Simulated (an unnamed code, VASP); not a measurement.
# Two plane-wave programs on WS2

```
CELL_PARAMETERS angstrom
3.22293 0.00000 0.00000
-1.61147 2.73642 0.00000
0.00000 0.00000 32.29053
ATOMIC_POSITIONS crystal
S 0.33295 0.66591 0.45155
S 0.33295 0.66591 0.54845
W 0.66742 0.33485 0.50000
```

Change from the starting cell: strain along x +0.020, atoms relaxed.

Alike in both runs: functional PBE; dispersion D3(BJ); k mesh 12 × 12 × 1; occupations gaussian, width 0.02 eV; no spin polarisation.

The unnamed code relaxed the structure, and its values are those at the end. VASP's run is a single point on that final structure, the one shown.

|  | VASP | unnamed code |
| --- | --- | --- |
| version | VASP 6.6.1 | unnamed code |
| potentials or method | VASP PAW PBE potentials, release 64 (S, W_sv) | scalar-relativistic, plane waves, PAW |
| plane-wave cutoff (eV) | 520 | 420 |
| valence electrons in the cell | 26 | 26 |

The unnamed code gave:

```
gap on the k mesh at the Fermi level (eV) : 1.78
least direct gap on the mesh (eV)         : 1.78
rms of the force components (eV/Å)        : 0.003
```

What did VASP give for the same quantities?

gap on the k mesh at the Fermi level (eV): 1.78; least direct gap on the mesh (eV): 1.78; rms of the force components (eV/Å): 0.004.

The unnamed code's warnings: stress scf threshold loose, structure snapped to symmetry.

Spin-orbit coupling is off throughout.

Time and hardware:

- unnamed code: 63 s of wall time on 1 thread of an AMD EPYC 7R43 (Zen 3), started by `dft run input.yaml --threads 1 --pin off --max-ram 2560MiB --backend cpu --events-out ev --progress --plain --runs-dir out`.

Each run was timed once on a shared host, so it is rough. The unnamed code's time covers its whole relaxation, of 4 steps. The unnamed code was a development build.
